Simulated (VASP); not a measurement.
A run of VASP 6.6.1 is set up as follows.

File INCAR:

```
  ALGO = Normal
  EDIFF = 1E-6
  ENCUT = 600
  GGA = PE
  GGA_COMPAT = False
  ISIF = 2
  ISMEAR = 0
  LASPH = True
  LCHARG = False
  LREAL = False
  LWAVE = False
  NBANDS = 10
  NELM = 120
  PREC = Accurate
  SIGMA = 1.0
```

KPOINTS

```
k-points
0
Gamma
  16 16 16
```

File POSCAR:

```
Fe
1.0
   -1.3807996972      1.3807996972      1.3807996972
    1.3807996972     -1.3807996972      1.3807996972
    1.3807996972      1.3807996972     -1.3807996972
Fe
1
Direct
    0.0000000000      0.0000000000      0.0000000000
```

Potentials or basis: VASP PAW PBE potentials, release 64 (Fe).

The run is started by

```bash
$ cat potpaw_PBE.64/Fe/POTCAR > POTCAR
$ mpirun -np 1 vasp_std > vasp.out
```

Task: Predict the pressure.

Result: 8.2 GPa.

Task: What does it give for the band gap on the k mesh?

Result: Zero (bands 4 and 5 overlap by 2.04 eV).

Caveat: the cell stands under pressure; so wide a smearing shifts energies and pressures; the run has no spin polarisation. Spin polarisation is off, so any magnetic state and its effect on volume and gap are missing.

The PBE single point behind this needed 12 s of wall time on one MPI rank of Intel Xeon Platinum 8375C (Ice Lake). The host was shared with other jobs, which can slow a run.
